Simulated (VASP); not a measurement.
# CmAs (Pm-3m) in VASP: further runs

Runs on CmAs. Level: PBE+U. Tasks: single point.

Everything below comes from runs of VASP 6.6.1. Logs are shortened: lines on timing, memory, paths and dates and some standing lists are left out, and cuts for length are marked.

### 1 The cell of the first run

The structure is cubic, space group Pm-3m (No. 221). Conventional cell: a = 3.648 Å, b = 3.648 Å, c = 3.648 Å, α = 90.00°, β = 90.00°, γ = 90.00°. Within 4.2 Å of Cm (site symmetry m-3m) lie 8 As at 3.16 Å and 6 Cm at 3.65 Å. As (site symmetry m-3m) has 8 Cm at 3.16 Å and 6 As at 3.65 Å within 4.2 Å.

### 2 Single point, PBE+U, collinear spin

INCAR reads:

```
SYSTEM = CmAs
PREC     = Accurate       ! precision mode
ENCUT    = 520            ! plane-wave cutoff, eV
EDIFF    = 1E-6           ! SCF threshold, eV
ISMEAR   = 0              ! smearing method
SIGMA    = 0.05           ! smearing width, eV
LREAL    = .False.        ! projectors in reciprocal space
LASPH    = .True.         ! aspherical terms in the spheres
NELM     = 150            ! most SCF steps
ALGO     = Normal         ! electronic algorithm
ISIF     = 2              ! what is computed and relaxed
LWAVE    = .False.        ! write WAVECAR
LCHARG   = .False.        ! write CHGCAR
ISPIN    = 2              ! spin polarisation
MAGMOM   = 7.69 0         ! initial moments
LORBIT   = 11             ! projections on sites
LMAXMIX  = 6              ! l up to which the mixer works
LDAU     = .True.         ! DFT+U
LDAUTYPE = 2            
LDAUL    = 3 -1           ! shell
LDAUU    = 4 0            ! U, eV
LDAUJ    = 0 0          
LDAUPRINT= 1            
GGA      = PE             ! functional
NBANDS   = 22             ! bands
```

KPOINTS reads:

```
Automatic mesh
0
Gamma
  8 8 8
  0 0 0
```

POSCAR reads:

```
CmAs
1.0
    3.6481182984      0.0000000000      0.0000000000
    0.0000000000      3.6481182984      0.0000000000
    0.0000000000      0.0000000000      3.6481182984
Cm As
1 1
Direct
    0.0000000000      0.0000000000      0.0000000000
    0.5000000000      0.5000000000      0.5000000000
```

Potentials or basis: VASP PAW PBE potentials, release 64 (Cm, As).

The run is started by

```console
$ cat potpaw_PBE.64/Cm/POTCAR potpaw_PBE.64/As/POTCAR > POTCAR
$ mpirun -np 1 vasp_std > vasp.out
```

OUTCAR:

```text
SYSTEM = CmAs
   PREC = Accurate
   ENCUT = 520
   EDIFF = 1E-6
   ISMEAR = 0
   LREAL = .False.
   LASPH = .True.
   NELM = 150
   ISIF = 2
   ISPIN = 2
   LORBIT = 11
   GGA = PE

 ion  position               nearest neighbor table
   1  0.000  0.000  0.000-   2 3.16   2 3.16   2 3.16   2 3.16   2 3.16   2 3.16   2 3.16   2 3.16

   2  0.500  0.500  0.500-   1 3.16   1 3.16   1 3.16   1 3.16   1 3.16   1 3.16   1 3.16   1 3.16

  LATTYP: Found a simple cubic cell.
 ALAT       =     3.6481182984

  Lattice vectors:

 A1 = (   3.6481182984,   0.0000000000,   0.0000000000)
 A2 = (   0.0000000000,   3.6481182984,   0.0000000000)
 A3 = (   0.0000000000,   0.0000000000,   3.6481182984)

Analysis of symmetry for initial positions (statically):
=====================================================================
 Subroutine PRICEL returns:
 Original cell was already a primitive cell.

 Routine SETGRP: Setting up the symmetry group for a
 simple cubic supercell.

 Subroutine GETGRP returns: Found 48 space group operations
 (whereof 48 operations were pure point group operations)
 out of a pool of 48 trial point group operations.

The static configuration has the point symmetry O_h .

Analysis of symmetry for dynamics (positions and initial velocities):
=====================================================================
 Subroutine PRICEL returns:
 Original cell was already a primitive cell.

 Routine SETGRP: Setting up the symmetry group for a
 simple cubic supercell.

 Subroutine GETGRP returns: Found 48 space group operations
 (whereof 48 operations were pure point group operations)
 out of a pool of 48 trial point group operations.
[... 191 lines left out ...]
  o =  0.9864  v = -0.7906 -0.0000 -0.6124  0.0000  0.0000  0.0000  0.0000  0.0000  0.0000  0.0000  0.0000  0.0000  0.0000  0.0000      0.0000  0.0000  0.0000  0.0000  0.0000  0.0000  0.0000  0.0000  0.0000  0.0000  0.0000  0.0000  0.0000  0.0000
  o =  0.9864  v =  0.0000 -0.0000 -0.0000 -0.8277  0.3436 -0.0000 -0.4436  0.0000  0.0000  0.0000  0.0000  0.0000  0.0000  0.0000      0.0000  0.0000  0.0000  0.0000  0.0000  0.0000  0.0000  0.0000  0.0000  0.0000  0.0000  0.0000  0.0000  0.0000
  o =  0.9864  v =  0.0000  0.0000  0.0000 -0.5611 -0.5069 -0.0000  0.6544  0.0000  0.0000  0.0000  0.0000  0.0000  0.0000  0.0000      0.0000  0.0000  0.0000  0.0000  0.0000  0.0000  0.0000  0.0000  0.0000  0.0000  0.0000  0.0000  0.0000  0.0000
  o =  0.9910  v =  0.6124 -0.0000 -0.7906  0.0000  0.0000  0.0000  0.0000  0.0000  0.0000  0.0000  0.0000  0.0000  0.0000  0.0000      0.0000  0.0000  0.0000  0.0000  0.0000  0.0000  0.0000  0.0000  0.0000  0.0000  0.0000  0.0000  0.0000  0.0000
  o =  0.9910  v =  0.0000 -0.0000  0.0000 -0.0000  0.0246  0.9995  0.0191  0.0000  0.0000  0.0000  0.0000  0.0000  0.0000  0.0000      0.0000  0.0000  0.0000  0.0000  0.0000  0.0000  0.0000  0.0000  0.0000  0.0000  0.0000  0.0000  0.0000  0.0000
  o =  0.9910  v =  0.0000 -0.0000 -0.0000 -0.0000 -0.7902  0.0311 -0.6121  0.0000  0.0000  0.0000  0.0000  0.0000  0.0000  0.0000      0.0000  0.0000  0.0000  0.0000  0.0000  0.0000  0.0000  0.0000  0.0000  0.0000  0.0000  0.0000  0.0000  0.0000
  o =  0.9928  v =  0.0000 -1.0000  0.0000  0.0000  0.0000 -0.0000  0.0000  0.0000  0.0000  0.0000  0.0000  0.0000  0.0000  0.0000      0.0000  0.0000  0.0000  0.0000  0.0000  0.0000  0.0000  0.0000  0.0000  0.0000  0.0000  0.0000  0.0000  0.0000

 number of electron      23.0000000 magnetization       7.1834828

 Free energy of the ion-electron system (eV)
  ---------------------------------------------------
  ext. energy  EPLUGINS =         0.00000000
  ---------------------------------------------------
  free energy    TOTEN  =       -23.81502013 eV

  energy without entropy =      -23.81190207  energy(sigma->0) =      -23.81346110

 E-fermi :   8.3300     XC(G=0): -10.9096

 val. band max:        8.3257845484   @ k =   0.3750   0.1250   0.0000
 cond. band min:       8.3301222683   @ k =   0.5000   0.3750   0.1250
 fundamental gap:      0.0043377198
 Fermi energy:         8.3300389290

 spin component 1

 k-point     1 :       0.0000    0.0000    0.0000
  band No.  band energies     occupation
      1     -43.9318      1.00000
      2     -13.5192      1.00000
      3     -13.5192      1.00000
      4     -13.5192      1.00000
      5      -3.0960      1.00000
      6       3.3390      1.00000
[... 1193 lines left out ...]
     21      16.6862      0.00000
     22      19.2751      0.00000

 [... further k-points ...]

------------------------ aborting loop because EDIFF is reached ----------------------------------------

  FORCE on cell =-STRESS in cart. coord.  units (eV):
  Direction    XX          YY          ZZ          XY          YZ          ZX
  --------------------------------------------------------------------------------------
  -------------------------------------------------------------------------------------
  Total       -0.0378319     -0.0378319     -0.0378319      0.0000000      0.0000000     -0.0000000
  in kB       -1.2484236     -1.2484236     -1.2484236      0.0000000      0.0000000     -0.0000000
  external PRESSURE =      -1.2484236 kB  Pullay stress =       0.0000000 kB

 VOLUME and BASIS-vectors are now :
 -----------------------------------------------------------------------------
  energy-cutoff  :      520.00
  volume of cell :       48.55
      direct lattice vectors                 reciprocal lattice vectors
     3.648118298  0.000000000  0.000000000     0.274113918  0.000000000  0.000000000
     0.000000000  3.648118298  0.000000000     0.000000000  0.274113918  0.000000000
     0.000000000  0.000000000  3.648118298     0.000000000  0.000000000  0.274113918

 POSITION                                       TOTAL-FORCE (eV/Angst)
 -----------------------------------------------------------------------------------
      0.00000      0.00000      0.00000         0.000000      0.000000      0.000000
      1.82406      1.82406      1.82406         0.000000      0.000000      0.000000
 -----------------------------------------------------------------------------------
    total drift:                               -0.000000      0.000000     -0.000000

  FREE ENERGIE OF THE ION-ELECTRON SYSTEM (eV)
  ---------------------------------------------------
  free  energy   TOTEN  =       -23.8150201311 eV

  energy  without entropy=      -23.8119020664  energy(sigma->0) =      -23.81346110

 total charge

# of ion       s       p       d       f       tot
--------------------------------------------------
    1        2.171   6.231   0.733   6.990  16.125
    2        1.224   1.550   0.020   0.000   2.794
--------------------------------------------------
tot          3.395   7.781   0.753   6.990  18.919

 magnetization (x)

# of ion       s       p       d       f       tot
--------------------------------------------------
    1        0.039  -0.097   0.225   6.832   7.000
    2       -0.005  -0.106   0.005   0.000  -0.106
--------------------------------------------------
tot          0.035  -0.203   0.230   6.832   6.894
```

OSZICAR:

```text
N       E                     dE             d eps       ncg     rms          rms(c)
DAV:   1     0.165925037800E+03    0.16593E+03   -0.98568E+03  3128   0.129E+03
DAV:   2     0.410493265604E+01   -0.16182E+03   -0.15030E+03  3396   0.267E+02
[... 13 lines left out ...]
DAV:  16    -0.238151592123E+02   -0.21032E-02   -0.85628E-03  4652   0.725E-01    0.296E-01
DAV:  17    -0.238151644922E+02   -0.52799E-05   -0.56098E-04  3716   0.162E-01    0.200E-01
DAV:  18    -0.238149754615E+02    0.18903E-03   -0.66003E-04  3656   0.285E-01    0.167E-01
DAV:  19    -0.238150114867E+02   -0.36025E-04   -0.86421E-05  4496   0.608E-02    0.584E-02
DAV:  20    -0.238150195464E+02   -0.80597E-05   -0.93207E-06  4090   0.302E-02    0.561E-02
DAV:  21    -0.238150201311E+02   -0.58472E-06   -0.73666E-06  3556   0.247E-02
   1 F= -.23815020E+02 E0= -.23813461E+02  d E =-.311806E-02  mag=     7.1833
```

Run time: 2.3 min. Hardware: 1 thread of AMD EPYC 7R43 (Zen 3), shared host; peak memory 0.19 GiB.

Results:

```yaml
Free_energy: -23.8150 eV
Pressure: -0.1 GPa
Net_moment: 7.18 μB per cell
Site_moments: Cm +7.00; As -0.11 μB
Valence_electrons_inside_the_program's_atomic_spheres: Cm 16.12; As 2.79
```

Eigenvalues of the final occupation matrices:
```tsv
site	spin	trace	eigenvalues
site 1 f	1	6.93	0.99 0.99 0.99 0.99 0.99 0.99 0.99
site 1 f	2	0.08	0.01 0.01 0.01 0.01 0.01 0.01 0.04
```

Caveat: the magnetic or orbital state may not be the lowest; spin-orbit coupling is left out, which moves the levels of the heavy elements; the U is typed as a test and isn't derived for this compound.

### 3 Single point, PBE+U, collinear spin

This run uses another cell than the first one, of 24.91 Å³/atom.

INCAR reads:

```
SYSTEM = CmAs
PREC = Accurate
ENCUT = 520
EDIFF = 1E-6
ISMEAR = 0
SIGMA = 0.05
LREAL = .FALSE.
LASPH = .TRUE.
NELM = 150
ALGO = Fast
ISIF = 2
LWAVE = .FALSE.
LCHARG = .FALSE.
ISPIN = 2
MAGMOM = 7 0
LORBIT = 11
LMAXMIX = 6
LDAU = .TRUE.
LDAUTYPE = 2
LDAUL = 3 -1
LDAUU = 4 0
LDAUJ = 0 0
LDAUPRINT = 1
GGA = PE
NBANDS = 22
```

KPOINTS reads:

```
Automatic mesh
0
G
  8 8 8
  0 0 0
```

POSCAR reads:

```
CmAs
1.0
    3.6794485134      0.0000000000      0.0000000000
    0.0000000000      3.6794485134      0.0000000000
    0.0000000000      0.0000000000      3.6794485134
Cm As
1 1
Direct
    0.0000000000      0.0000000000      0.0000000000
    0.5000000000      0.5000000000      0.5000000000
```

Potentials or basis: VASP PAW PBE potentials, release 64 (Cm, As).

The run is started by

```console
$ cat potpaw_PBE.64/Cm/POTCAR potpaw_PBE.64/As/POTCAR > POTCAR
$ mpirun -np 1 vasp_std > vasp.out
```

OUTCAR:

```text
SYSTEM = CmAs
   PREC = Accurate
   ENCUT = 520
   EDIFF = 1E-6
   ISMEAR = 0
   LREAL = .FALSE.
   LASPH = .TRUE.
   NELM = 150
   ISIF = 2
   ISPIN = 2
   LORBIT = 11
   GGA = PE

 ion  position               nearest neighbor table
   1  0.000  0.000  0.000-   2 3.19   2 3.19   2 3.19   2 3.19   2 3.19   2 3.19   2 3.19   2 3.19

   2  0.500  0.500  0.500-   1 3.19   1 3.19   1 3.19   1 3.19   1 3.19   1 3.19   1 3.19   1 3.19

  LATTYP: Found a simple cubic cell.
 ALAT       =     3.6794485134
[... 1466 lines left out ...]

 VOLUME and BASIS-vectors are now :
 -----------------------------------------------------------------------------
  energy-cutoff  :      520.00
  volume of cell :       49.81
      direct lattice vectors                 reciprocal lattice vectors
     3.679448513  0.000000000  0.000000000     0.271779859  0.000000000  0.000000000
     0.000000000  3.679448513  0.000000000     0.000000000  0.271779859  0.000000000
     0.000000000  0.000000000  3.679448513     0.000000000  0.000000000  0.271779859

 POSITION                                       TOTAL-FORCE (eV/Angst)
 -----------------------------------------------------------------------------------
      0.00000      0.00000      0.00000         0.000000      0.000000      0.000000
      1.83972      1.83972      1.83972         0.000000      0.000000      0.000000
 -----------------------------------------------------------------------------------
    total drift:                                0.000000      0.000000     -0.000000

  FREE ENERGIE OF THE ION-ELECTRON SYSTEM (eV)
  ---------------------------------------------------
  free  energy   TOTEN  =       -23.8081655001 eV

  energy  without entropy=      -23.8055223489  energy(sigma->0) =      -23.80684392

 total charge

# of ion       s       p       d       f       tot
--------------------------------------------------
    1        2.170   6.227   0.706   6.990  16.093
    2        1.225   1.538   0.019   0.000   2.781
--------------------------------------------------
tot          3.395   7.765   0.724   6.990  18.874

 magnetization (x)

# of ion       s       p       d       f       tot
--------------------------------------------------
    1        0.039  -0.100   0.213   6.838   6.991
    2       -0.004  -0.101   0.005   0.000  -0.100
--------------------------------------------------
tot          0.036  -0.201   0.218   6.838   6.890
```

Wall time 3.2 min (1 thread of AMD EPYC 7R43 (Zen 3), shared host); peak memory 0.19 GiB.

What came out:

| Quantity | Value |
| --- | --- |
| Free energy | -23.8082 eV |
| Pressure | -1.7 GPa |
| Net moment | 7.18 μB per cell |
| Site moments | Cm +6.99; As -0.10 μB |
| Valence electrons inside the program's atomic spheres | Cm 16.09; As 2.78 |

Levels at points of the mesh, in eV from the Fermi level:
Spin up:
```tsv
k point	band 12	band 13	band 14	band 15	band 16	band 17	band 18	band 19
(0.00, 0.00, 0.00)	-4.93	-1.05	-1.05	0.75	0.75	0.75	1.62	4.22
(0.50, 0.00, 0.00)	-4.87	-4.87	-0.88	-0.88	-0.18	4.72	5.24	5.97
(0.50, 0.50, 0.00)	-4.85	-2.20	-2.20	-1.33	1.67	2.07	2.07	2.46
(0.50, 0.50, 0.50)	-4.67	-3.97	-3.97	-3.97	4.81	4.81	4.81	6.52
```
Spin down:
```
           k point  band 6  band 7  band 8  band 9  band 10  band 11
(0.00, 0.00, 0.00)    0.13    0.13    0.18    0.18     0.18     2.56
(0.50, 0.00, 0.00)   -4.95   -0.57   -0.57    1.29     2.09     2.55
(0.50, 0.50, 0.00)   -2.25   -2.25   -0.16    0.54     2.61     2.61
(0.50, 0.50, 0.50)   -3.71   -3.71   -3.71    2.69     2.69     2.69
```

Eigenvalues of the final occupation matrices:
| site | spin | trace | eigenvalues |
| --- | --- | --- | --- |
| site 1 f | 1 | 6.93 | 0.99 0.99 0.99 0.99 0.99 0.99 0.99 |
| site 1 f | 2 | 0.08 | 0.01 0.01 0.01 0.01 0.01 0.01 0.04 |

Caveat: the magnetic or orbital state may not be the lowest; spin-orbit coupling is left out, which moves the levels of the heavy elements; the U is typed as a test and isn't derived for this compound.

[end of part 1 of 2]
